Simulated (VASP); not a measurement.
# Nb (P-1) in VASP: single point with PBEsol-based screened hybrid with 25 % exact exchange

Aim: the single point of Nb with PBEsol-based screened hybrid with 25 % exact exchange.

Everything below comes from runs of VASP 6.6.1. Logs are shortened: lines on timing, memory, paths and dates and some standing lists are left out, and cuts for length are marked.

## Step 1: The cell of the first run

The typed cell holds 1 atom: a = 2.914 Å, b = 2.977 Å, c = 2.819 Å, α = 112.15°, β = 109.41°, γ = 112.21°.

## Step 2: Single point, PBEsol-based screened hybrid with 25 % exact exchange

POSCAR

```
Nb
1.0
   -1.7406784422      1.6840174539      1.6203108151
    1.6869136021     -1.8032885425      1.6625159005
    1.5447643929      1.6219291037     -1.7112104728
Nb
1
Direct
    0.0000000000      0.0000000000      0.0000000000
```

INCAR.step1

```
SYSTEM = Nb
  PREC = Accurate
  ENCUT = 520
  EDIFF = 1E-5
  ISMEAR = -1
  SIGMA = 0.05
  LREAL = .FALSE.
  LASPH = .TRUE.
  NELM = 80
  ALGO = Normal
  ISIF = 2
  LWAVE = .TRUE.
  GGA = PE
  NBANDS = 12
  KPAR = 4
```

INCAR.step2

```
SYSTEM = Nb
  PREC = Accurate
  ENCUT = 520
  EDIFF = 1E-6
  ISMEAR = -1
  SIGMA = 0.05
  LREAL = .FALSE.
  LASPH = .TRUE.
  NELM = 80
  ALGO = Normal
  ISIF = 2
  LWAVE = .FALSE.
  LCHARG = .TRUE.
  GGA = PS
  LHFCALC = .TRUE.
  AEXX = 0.25
  HFSCREEN = 0.207
  PRECFOCK = Normal
  LVHAR = .TRUE.
  ISTART = 1
  NBANDS = 12
  KPAR = 4
```

KPOINTS

```
Automatic mesh
0
G
  6 6 7
  0 0 0
```

Potentials or basis: VASP PAW PBE potentials, release 64 (Nb_sv).

On the command line:

```sh
$ cat potpaw_PBE.64/Nb_sv/POTCAR > POTCAR
$ cp INCAR.step1 INCAR
$ mpirun -np 4 vasp_std > vasp.out
$ cp INCAR.step2 INCAR
$ mpirun -np 4 vasp_std > vasp.out
```

OUTCAR:

```text
SYSTEM = Nb
   PREC = Accurate
   ENCUT = 520
   EDIFF = 1E-6
   ISMEAR = -1
   LREAL = .FALSE.
   LASPH = .TRUE.
   NELM = 80
   ISIF = 2
   GGA = PS
   LHFCALC = .TRUE.
   AEXX = 0.25
   HFSCREEN = 0.207
   PRECFOCK = Normal
   ISTART = 1

 ion  position               nearest neighbor table
   1  0.000  0.000  0.000-

  LATTYP: Found a triclinic cell.
 ALAT       =     2.6364822001
 B/A-ratio  =     1.9906582039
 C/A-ratio  =     2.0548791583
 COS(alpha) =     0.0002649138
 COS(beta)  =     0.4609375379
 COS(gamma) =     0.8564626650

  Lattice vectors:

 A1 = (  -1.4909995528,  -1.5026580151,  -1.5716162428)
 A2 = (  -1.4372347127,  -1.3833869265,  -4.8544429584)
 A3 = (  -1.3488503436,  -4.9278756613,   1.8021101305)

Analysis of symmetry for initial positions (statically):
=====================================================================
 Subroutine PRICEL returns:
 Original cell was already a primitive cell.

 Routine SETGRP: Setting up the symmetry group for a
 triclinic supercell.

 Subroutine GETGRP returns: Found  2 space group operations
 (whereof  2 operations were pure point group operations)
 out of a pool of  2 trial point group operations.

The static configuration has the point symmetry S_2 .

Analysis of symmetry for dynamics (positions and initial velocities):
=====================================================================
 Subroutine PRICEL returns:
 Original cell was already a primitive cell.

 Routine SETGRP: Setting up the symmetry group for a
 triclinic supercell.

 Subroutine GETGRP returns: Found  2 space group operations
 (whereof  2 operations were pure point group operations)
 out of a pool of  2 trial point group operations.

The dynamic configuration has the point symmetry S_2 .

 Subroutine INISYM returns: Found  2 space group operations
 (whereof  2 operations are pure point group operations),
 and found     1 'primitive' translations

----------------------------------------------------------------------------------------

                                     Primitive cell

  volume of cell :      17.4553

  direct lattice vectors                    reciprocal lattice vectors
    -1.740678442  1.684017454  1.620310815     0.022304044  0.312504867  0.316334689
     1.686913602 -1.803288543  1.662515901     0.315648786  0.027250709  0.310775169
     1.544764393  1.621929104 -1.711210473     0.327785868  0.322379837  0.017080996

  length of vectors
     2.913980673  2.976824850  2.818721754     0.445223987  0.443799463  0.460069664

  position of ions in fractional coordinates (direct lattice)
     0.000000000  0.000000000  0.000000000

  ion indices of the primitive-cell ions
   primitive index   ion index
                 1           1

----------------------------------------------------------------------------------------

 KPOINTS: Automatic mesh

Automatic generation of k-mesh.
 Grid dimensions read from file:
 generate k-points for:    6    6    7

 Generating k-lattice:

  Cartesian coordinates                     Fractional coordinates (reciprocal lattice)
     0.003717341  0.052084145  0.052722448     0.166666667  0.000000000  0.000000000
     0.052608131  0.004541785  0.051795862     0.000000000  0.166666667  0.000000000
     0.046826553  0.046054262  0.002440142     0.000000000 -0.000000000  0.142857143

  Length of vectors
     0.074203998  0.073966577  0.065724238

  Shift w.r.t. Gamma in fractional coordinates (k-lattice)
     0.000000000  0.000000000  0.000000000

 Subroutine IBZKPT returns following result:
 ===========================================

 Found    128 irreducible k-points:

 Following reciprocal coordinates:
            Coordinates               Weight
  0.000000  0.000000  0.000000      1.000000
  0.166667 -0.000000  0.000000      2.000000
  0.333333  0.000000  0.000000      2.000000
  0.500000  0.000000  0.000000      1.000000
  0.000000  0.166667 -0.000000      2.000000
  0.166667  0.166667  0.000000      2.000000
[... 16 lines left out ...]
  0.333333 -0.000000  0.142857      2.000000
  0.500000  0.000000  0.142857      2.000000
 [... further k-points ...]
   k-points           NKPTS =    128   k-points in BZ     NKDIM =    252   number of bands    NBANDS=     12
   number of dos      NEDOS =    301   number of ions     NIONS =      1
   total plane-waves  NPLWV =  13824
   dimension x,y,z NGX =    24 NGY =   24 NGZ =   24
   dimension x,y,z NGXF=    48 NGYF=   48 NGZF=   48
   ions per type =               1
   NGX,Y,Z   is equivalent  to a cutoff of  13.69, 13.40, 14.16 a.u.
   NGXF,Y,Z  is equivalent  to a cutoff of  27.38, 26.81, 28.31 a.u.
 SYSTEM =  Nb
   PREC   = accura    normal or accurate (medium, high low for compatibility)
   ISTART =      1    job   : 0-new  1-cont  2-samecut
   ICHARG =      0    charge: 1-file 2-atom 10-const
   ISPIN  =      1    spin polarized calculation?
   LNONCOLLINEAR =      F non collinear calculations
   LSORBIT =      F    spin-orbit coupling
   LASPH  =      T    aspherical Exc in radial PAW
   ENCUT  =  520.0 eV  38.22 Ry    6.18 a.u.   5.42  5.53  5.24*2*pi/ulx,y,z
   NELM   =     80;   NELMIN=  2; NELMDL=  0     # of ELM steps
   EDIFF  = 0.1E-05   stopping-criterion for ELM
   LREAL  =      F    real-space projection
   EDIFFG = 0.1E-04   stopping-criterion for IOM
   NSW    =      0    number of steps for IOM
   IBRION =     -1    ionic relax: 0-MD 1-quasi-New 2-CG
   NFREE  =      0    steps in history (QN), initial steepest desc. (CG)
   ISIF   =      2    stress and relaxation
   ISYM   =      3    0-nonsym 1-usesym 2-fastsym
   POTIM  = 0.5000    time-step for ionic-motion
   TEBEG  =    0.0;   TEEND  =   0.0 temperature during run
   PSTRESS=    0.0 pullay stress
   NELECT =      13.0000    total number of electrons
   NUPDOWN=      -1.0000    fix difference up-down
   EMIN   =  10.00;   EMAX   =-10.00  energy-range for DOS
   EFERMI =   0.00;   METHOD = LEGACY
   ISMEAR =    -1;   SIGMA  =   0.05  broadening in eV -4-tet -1-fermi 0-gaus
   EFERMI_NEDOS =   21; number of points for ismear=-14 and -15
   IALGO  =     38    algorithm
   IMIX   =      1    mixing-type and parameters
     AMIX     =   0.40;   BMIX     =  1.00
     AMIX_MAG =   1.60;   BMIX_MAG =  1.00
  volume/ion in A,a.u.               =      17.46       117.79
  Fermi-wavevector in a.u.,A,eV,Ry     =   1.483931  2.804223 29.960723  2.202051
  Thomas-Fermi vector in A             =   2.597531
   LORBIT       =      0    0 simple, 1 ext, 2 COOP (PROOUT), +10 PAW based schemes
   GGA     = PS    functional components
   LHFCALC =     T    Hartree Fock is set to
   PRECFOCK=normal    Normal, Fast or Accurate (Low or Medium for compatibility)
   ENCUT4O =  -1.0   cutoff for four orbital integrals eV
   NKREDX  =     1    reduce k-point grid by
   NKREDY  =     1    reduce k-point grid by
   NKREDZ  =     1    reduce k-point grid by
   AEXX    =    0.2500 exact exchange contribution
   HFSCREEN=    0.2070 screening length (either q_TF or 0.3 A-1)
   HFSCREENC=   0.2070 screening length for correlation (either q_TF or 0.3 A-1)
   ENCUTFOCK=  -1.0 apply spherical cutoff to Coloumb kernel
   IVDW    =     0    specifies the selected vdW correction
   LEPSILON=     F    determine dielectric tensor
   LRPA    =     F    only Hartree local field effects (RPA)
 non-spin polarized calculation
  energy-cutoff  :      520.00
  volume of cell :       17.46
 maximum number of plane-waves:       481
 NGX is ok and might be reduce to    24

 number of electron      13.0000000 magnetization

 Free energy of the ion-electron system (eV)
  ---------------------------------------------------
  ext. energy  EPLUGINS =         0.00000000
  ---------------------------------------------------
  free energy    TOTEN  =       -12.35550779 eV

  energy without entropy =      -12.34971332  energy(sigma->0) =      -12.35261056

 E-fermi :  11.4327     XC(G=0): -10.4259

 val. band max:       11.4157976460   @ k =   0.0000  -0.3333   0.4286
 cond. band min:      11.4532988293   @ k =  -0.1667   0.5000   0.4286
 fundamental gap:      0.0375011833
 Fermi energy:        11.4327492832

 k-point     1 :       0.0000    0.0000    0.0000
  band No.  band energies     occupation
      1     -46.7490      2.00000
      2     -20.6669      2.00000
      3     -20.5044      2.00000
      4     -20.1043      2.00000
      5       4.4343      2.00000
      6      10.4285      2.00000
      7      11.7856      0.00172
      8      13.0927      0.00000
      9      15.8081      0.00000
     10      16.2481      0.00000
     11      25.3514      0.00000
     12      26.9469      0.00000

 k-point     2 :       0.1667   -0.0000    0.0000
  band No.  band energies     occupation
      1     -46.6470      2.00000
      2     -20.8623      2.00000
      3     -20.6571      2.00000
      4     -20.4660      2.00000
      5       5.7148      2.00000
      6      11.1837      1.98635
      7      11.8164      0.00093
      8      13.1687      0.00000
      9      14.4030      0.00000
     10      15.6987      0.00000
     11      26.5700      0.00000
     12      29.5371      0.00000

 k-point     3 :       0.3333    0.0000    0.0000
  band No.  band energies     occupation
      1     -46.4373      2.00000
      2     -21.8896      2.00000
      3     -20.9272      2.00000
      4     -20.4693      2.00000
      5       7.2067      2.00000
      6      10.2699      2.00000
      7      12.1937      0.00000
      8      14.8960      0.00000
      9      15.4042      0.00000
     10      16.5049      0.00000
     11      25.2896      0.00000
     12      27.5830      0.00000
[... 286 lines left out ...]
 k-point    23 :       0.3333   -0.0000    0.1429
  band No.  band energies     occupation
      1     -46.3302      2.00000
      2     -22.2885      2.00000
      3     -20.9906      2.00000
      4     -20.6153      2.00000
      5       7.7783      2.00000
      6       9.9116      2.00000
      7      12.0032      0.00002
      8      14.7530      0.00000
      9      15.8270      0.00000
     10      19.8815      0.00000
     11      25.3124      0.00000
     12      26.5396      0.00000

 k-point    24 :       0.5000    0.0000    0.1429
  band No.  band energies     occupation
      1     -46.3556      2.00000
      2     -22.0720      2.00000
      3     -21.1207      2.00000
      4     -20.6505      2.00000
      5       7.6584      2.00000
      6       9.9735      2.00000
      7      12.4875      0.00000
      8      14.7434      0.00000
      9      16.2569      0.00000
     10      19.2738      0.00000
     11      25.1880      0.00000
     12      25.5902      0.00000

 [... further k-points ...]
[... 5 lines left out ...]
  --------------------------------------------------------------------------------------
  -------------------------------------------------------------------------------------
  Total       -0.0524503     -0.0402352     -0.0320527      0.0036003     -0.0089703      0.0016608
  in kB       -4.8142850     -3.6930927     -2.9420410      0.3304616     -0.8233628      0.1524422
  external PRESSURE =      -3.8164729 kB  Pullay stress =       0.0000000 kB

 VOLUME and BASIS-vectors are now :
 -----------------------------------------------------------------------------
  energy-cutoff  :      520.00
  volume of cell :       17.46
      direct lattice vectors                 reciprocal lattice vectors
    -1.740678442  1.684017454  1.620310815     0.022304044  0.312504867  0.316334689
     1.686913602 -1.803288543  1.662515901     0.315648786  0.027250709  0.310775169
     1.544764393  1.621929104 -1.711210473     0.327785868  0.322379837  0.017080996

 POSITION                                       TOTAL-FORCE (eV/Angst)
 -----------------------------------------------------------------------------------
      0.00000      0.00000      0.00000        -0.000000      0.000000      0.000000
 -----------------------------------------------------------------------------------
    total drift:                                0.000000     -0.000000     -0.000000

  FREE ENERGIE OF THE ION-ELECTRON SYSTEM (eV)
  ---------------------------------------------------
  free  energy   TOTEN  =       -12.3555077929 eV

  energy  without entropy=      -12.3497133240  energy(sigma->0) =      -12.35261056
```

Wall time 56 min (4 MPI ranks of Oxide Virtual Turin-like, shared host); peak memory 0.23 GiB.

What came out:

```yaml
Free_energy: -12.3555 eV
Pressure: -0.4 GPa
Band_gap_on_the_k_mesh: zero (an odd number of electrons rules out a gap without spin polarisation)
```

Caveat: the k points lie up to 0.42 Å⁻¹ apart, too coarse for converged energies and pressures of a metal; the PAW data sets were made with another functional, which shifts forces and pressure a little.

The gap in the log of VASP goes by the Fermi energy; the results here count the filled bands.